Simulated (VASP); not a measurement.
# NaH: single point with HSE06

Crystal: NaH.

```
Na H
1.0
    -0.00599    2.39751    2.39751
     2.39751   -0.00599    2.39751
     2.39152    2.39152    0.00000
Na H
1 1
Direct
  0.00000 0.00000 0.00000
  0.50000 0.50000 0.50000
```

This cell differs from its parent crystal: shear xy strain -0.5%.

```
Program                            : VASP 6.6.1
Task                               : single point
Functional                         : HSE06
Potentials or basis                : VASP PAW PBE potentials, release 64 (Na_pv, H)
Cutoff                             : 520 eV
k mesh                             : 6 × 6 × 6
Occupations                        : gaussian, width 0.01 eV
Spin                               : no spin polarisation
Dipole correction                  : no
Grid for exact exchange (PRECFOCK) : Normal
Further INCAR settings             : ALGO = Normal; EDIFF = 1e-07; NBANDS = 11
Share of exact exchange            : 0.25
Screening parameter                : 0.2079 1/Å
```

| Item | Value |
| --- | --- |
| Pressure | 0.2 GPa |
| Band gap on the k mesh | 4.88 eV (least direct gap 5.81 eV) |

Stress tensor (GPa, compression positive):
```
0.18 0.12 0.00
0.12 0.18 0.00
0.00 0.00 0.18
```

Levels at points of the mesh, in eV from the valence-band top:
| k point | band 1 | band 2 | band 3 | band 4 | band 5 | band 6 | band 7 | band 8 |
| --- | --- | --- | --- | --- | --- | --- | --- | --- |
| (0.00, 0.00, 0.00) | -24.30 | -24.30 | -24.30 | -3.98 | 12.24 | 17.16 | 17.23 | 17.29 |
| (0.50, 0.00, 0.00) | -24.40 | -24.32 | -24.31 | -0.93 | 4.88 | 12.39 | 14.99 | 15.04 |
| (0.50, 0.50, 0.00) | -24.39 | -24.34 | -24.34 | -0.14 | 5.76 | 11.40 | 12.12 | 12.25 |
| (0.00, 0.00, 0.50) | -24.40 | -24.32 | -24.31 | -0.90 | 4.91 | 12.36 | 14.94 | 14.99 |
| (0.50, 0.00, 0.50) | -24.39 | -24.34 | -24.34 | -0.14 | 5.76 | 11.40 | 12.18 | 12.18 |

Run time: 13 min on 1 thread of Intel(R) Xeon(R) Platinum 8488C (Sapphire Rapids) (shared host), peak memory 0.26 GiB.

Caveat: the cell differs from its parent crystal (shear xy strain -0.5%); the structure was generated, so it needn't be the stable form of NaH; the PAW data sets were made with another functional, which shifts forces and pressure a little. A k mesh can miss the band edges.
